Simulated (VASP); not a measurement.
Runs of VASP 6.6.1 on BiP (zincblende type). The structure is that of space group F-43m (No. 216), or close to it. The cells are those of the table. 

```tsv
cell	gap on the mesh (eV)	pressure (GPa)
a = 4.133 Å, angles 60.0°, 2 atoms	none	21.9
a = 4.529 Å, angles 60.0°, 2 atoms	none	0.0
a = 4.273 Å, angles 60.0°, 2 atoms	none	(a)
a = 3.642 Å, angles 60.0°, 2 atoms	none	109.4
```

Alike in all rows: task single point; level PBEsol; potentials or basis VASP PAW PBE potentials, release 64 (Bi_d, P); no spin polarisation; k mesh 11 × 11 × 11; smearing fermi-dirac 0.05 eV.

Question: Fill in the values left out.

Answer: (a) 11.4.

Caveats: the PAW data sets were made with another functional, which shifts forces and pressure a little; spin-orbit coupling is left out, which moves the levels of the heavy elements; the cell stands under pressure (at least some runs).

A k mesh can miss the band edges, and the runs leave out spin-orbit coupling on Bi.

A gap of «none» marks levels without a gap at the run's occupations.

Run times: 4 timed runs behind this (PBEsol single point; inputs of 2 atoms) took 26 to 70 s of wall time each, on one MPI rank of various AMD EPYC and Intel Xeon processors. Launch command: `mpirun -np 1 vasp_std > vasp.out`. The hosts were shared, so the times are rough.
